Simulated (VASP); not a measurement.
The system is AlSn.

```xyz
2
Lattice="4.1981 0.0000 0.0000 -2.0991 3.6357 0.0000 0.0000 0.0000 3.3068" Properties=species:S:1:pos:R:3 pbc="T T T"
Al    0.0000    0.0000    0.0000
Sn    0.0000    2.4238    1.6534
```

```yaml
Program: VASP 6.6.1
Task: relaxation of cell and atoms
Functional: LDA
Potentials_or_basis: VASP PAW LDA potentials, release 64 (Al, Sn_d)
Cutoff: 500 eV
k_mesh: 8 × 8 × 9
Occupations: methfessel-paxton, width 0.1 eV
Spin: no spin polarisation
```

At the start: pressure -3.3 GPa; volume 25.24 Å³/atom.

Problem. Where does the relaxation end?

Solution. Over 6 steps the energy falls by 22.9 meV/atom and the volume is 23.70 Å³/atom (-6.1 %); space group P-6m2 (No. 187, to 0.1 Å) before and after.

The path:
| step | energy change (eV) | largest force (eV/Å) | pressure (GPa) | volume (Å³) |
| --- | --- | --- | --- | --- |
| 1 | 0.0000 | 0.0000 | -3.34 | 50.47 |
| 2 | -0.0434 | 0.0000 | 0.83 | 46.72 |
| 3 | -0.0443 | 0.0000 | 0.26 | 47.14 |
| 4 | -0.0444 | 0.0000 | 0.17 | 47.21 |
| 5 | -0.0456 | 0.0000 | 0.06 | 47.33 |
| 6 | -0.0458 | 0.0000 | 0.00 | 47.40 |

Final structure:
```cif
data_structure
_symmetry_space_group_name_H-M 'P 1'
_symmetry_Int_Tables_number 1
_cell_length_a 4.1535
_cell_length_b 4.1535
_cell_length_c 3.1723
_cell_angle_alpha 90.000
_cell_angle_beta 90.000
_cell_angle_gamma 120.000
_cell_volume 47.40
loop_
_atom_site_label
_atom_site_type_symbol
_atom_site_fract_x
_atom_site_fract_y
_atom_site_fract_z
_atom_site_occupancy
Al1 Al 0.00000 0.00000 0.00000 1
Sn1 Sn 0.33333 0.66667 0.50000 1
```

Run time: the LDA cell relaxation behind this (2 atoms in its input) took 44 s on one MPI rank of Intel Xeon 8481C. Command: `mpirun -np 1 vasp_std > vasp.out`. The host was shared, so the time is rough.
